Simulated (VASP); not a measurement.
# SnSe2: relaxation of cell and atoms with PBE+D3(BJ)

SnSe2:

```xyz
3
Lattice="3.8110 0.0000 0.0000 -1.9055 3.3004 0.0000 0.0000 0.0000 6.1370" Properties=species:S:1:pos:R:3 pbc="T T T"
Se    0.0000    0.0000    1.4685
Se    1.9055    1.1001    4.6685
Sn    0.0000    2.2003    3.0685
```

```
Program                : VASP 6.6.1
Task                   : relaxation of cell and atoms
Functional             : PBE
Dispersion             : D3(BJ)
Potentials or basis    : VASP PAW PBE potentials, release 64 (Se, Sn_d)
Cutoff                 : 500 eV
k mesh                 : 12 × 12 × 8
Occupations            : gaussian, width 0.01 eV
Spin                   : no spin polarisation
Dipole correction      : no
Further INCAR settings : ALGO = Normal; EDIFF = 1e-07; IBRION = 2; EDIFFG = -0.001; NSW = 80; ISIF = 3
```

The relaxed volume is 25.57 Å³/atom and the relaxed cell is a = 3.841 Å, b = 3.841 Å, c = 6.003 Å, α = 90.00°, β = 90.00°, γ = 120.00°. The space group after relaxing (to 0.1 Å) is P-3m1 (No. 164) and the energy gained by relaxing is 1.7 meV/atom. The ionic steps are 12 and the pressure after relaxing is 0.0 GPa. The band gap on the k mesh is 0.35 eV (least direct gap 0.80 eV) and the dispersion energy per atom is -0.364 eV.

The path:
```
step  energy change (eV)  largest force (eV/Å)  pressure (GPa)  volume (Å³)
   1              0.0000                0.0672            0.56        77.19
   2             -0.0019                0.0325           -0.41        78.20
   3             -0.0021                0.0094           -0.18        77.96
   4             -0.0030                0.0323           -0.11        77.86
   5             -0.0032                0.0626           -0.05        77.78
   6             -0.0037                0.0544           -0.05        77.65
   7             -0.0046                0.0297           -0.04        77.25
   8             -0.0049                0.0195            0.00        76.46
   9             -0.0051                0.0015           -0.01        76.74
  10             -0.0051                0.0028           -0.02        76.72
  11             -0.0051                0.0083            0.07        76.63
  12             -0.0051                0.0001            0.00        76.70
```

Final structure:
```xyz
3
Lattice="3.8410 0.0000 0.0000 -1.9205 3.3264 0.0000 0.0000 0.0000 6.0029" Properties=species:S:1:pos:R:3 pbc="T T T"
Se    0.0000    0.0000    1.4068
Se    1.9205    1.1088    4.5961
Sn    0.0000    2.2176    3.0014
```

Levels at points of the mesh, in eV from the valence-band top:
| k point | band 11 | band 12 | band 13 | band 14 | band 15 | band 16 |
| --- | --- | --- | --- | --- | --- | --- |
| (0.00, 0.00, 0.00) | -0.59 | -0.59 | -0.14 | 0.66 | 2.89 | 4.45 |
| (0.50, 0.00, 0.00) | -2.70 | -1.72 | -0.41 | 1.08 | 3.46 | 4.85 |
| (0.00, 0.00, 0.50) | -0.92 | -0.32 | -0.32 | 2.36 | 2.74 | 4.06 |
| (0.50, 0.00, 0.50) | -2.08 | -1.14 | -1.03 | 0.58 | 3.86 | 4.49 |

Wall time 21 min on 1 thread of Oxide Virtual Turin-like Processor (shared host), peak memory 0.28 GiB.

Caveat: semilocal functionals underestimate gaps, and a narrow one can read as zero; spin-orbit coupling is left out, which moves the levels of the heavy elements. A k mesh can miss the band edges.
